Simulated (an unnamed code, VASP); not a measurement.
**Two plane-wave programs on HfO2**

```
Hf O
1.0
     5.28719    0.00000    0.00000
     0.00000    5.06897    0.00000
     0.00000    0.00000    5.09575
Hf O
4 8
Direct
  0.03296 0.26696 0.24135
  0.46704 0.26696 0.74135
  0.53296 0.73304 0.24135
  0.96704 0.73304 0.74135
  0.36693 0.06993 0.38029
  0.13307 0.06993 0.88029
  0.73267 0.46079 0.49136
  0.76733 0.46079 0.99136
  0.26733 0.53921 0.99136
  0.23267 0.53921 0.49136
  0.86693 0.93007 0.38029
  0.63307 0.93007 0.88029
```

Alike in both runs: task relaxation of cell and atoms; functional PBE; k mesh 4 × 6 × 6; occupations gaussian, width 0.02 eV; no spin polarisation.

|  | VASP | unnamed code |
| --- | --- | --- |
| version | VASP 6.6.1 | unnamed code |
| potentials or method | VASP PAW PBE potentials, release 64 (Hf_pv, O) | scalar-relativistic, plane waves, PAW |
| plane-wave cutoff (eV) | 600 | 420 |
| valence electrons in the cell | 88 | 152 |

The unnamed code gave:

```
gap on the k mesh at the Fermi level, each at its own relaxed structure (eV)  : 4.37
relaxed volume (Å³/atom)                                                      : 11.41
relaxed length of the cell vector where the two differ most in proportion (Å) : 5.295
```

Task: Estimate VASP's values.

Result: gap on the k mesh at the Fermi level, each at its own relaxed structure (eV): 4.36; relaxed volume (Å³/atom): 11.24; relaxed length of the cell vector where the two differ most in proportion (Å): 5.265.

VASP's potentials hold 88 valence electrons a cell and the unnamed code's 152, so a difference there can come from the potentials and not from the codes.

Neither program's run includes spin-orbit coupling.

Run times:

|  | VASP | unnamed code |
| --- | --- | --- |
| wall time | not given | 45 s |
| run on | 1 core | 8 threads |
| processor | virtual AMD Turin | Intel Xeon 6975P-C (Granite Rapids) |
| launch command | `mpirun -np 1 vasp_std > vasp.out` | `dft run input.yaml --threads 8 --pin off --max-ram 22528MiB --backend cpu --events-out ev --progress --plain --runs-dir out` |

Each run was timed once on a shared host, so it is rough. The unnamed code's time covers its whole relaxation, of 9 steps. The unnamed code was a development build.
